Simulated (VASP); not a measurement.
Mo, 2 atoms in the cell. The structure is tetragonal, space group I4_1/amd (No. 141). Conventional cell: a = 4.019 Å, b = 4.019 Å, c = 2.091 Å, α = 90.00°, β = 90.00°, γ = 90.00°. Mo (site symmetry -4m2) has 10 Mo at 2.08 to 2.55 Å within 2.7 Å. 

- Program: VASP 6.6.1
- Task: relaxation of shape and atoms at fixed volume
- Functional: PBE
- Potentials or basis: VASP PAW PBE potentials, release 64 (Mo_sv)
- Cutoff: 500 eV
- k mesh: 18 × 18 × 18
- Occupations: fermi-dirac, width 0.05 eV
- Spin: no spin polarisation
- Dipole correction: no
- Further INCAR settings: ALGO = Normal; EDIFF = 1e-07; IBRION = 2; EDIFFG = -0.005; NSW = 50; ISIF = 4

Potentials or basis: VASP PAW PBE potentials, release 64 (Mo_sv).

The run is started by

```console
$ cat potpaw_PBE.64/Mo_sv/POTCAR > POTCAR
$ mpirun -np 1 vasp_std > vasp.out
```

Hardware: 1 thread of Oxide Virtual Turin-like Processor (shared host).

Task: How long does it take, and how much memory?

Result: It took 5.5 min on 1 thread of Oxide Virtual Turin-like Processor, with other jobs on the host, peak memory 0.2 GiB. Counts: scf iterations 32, k points 480, ion steps 4.
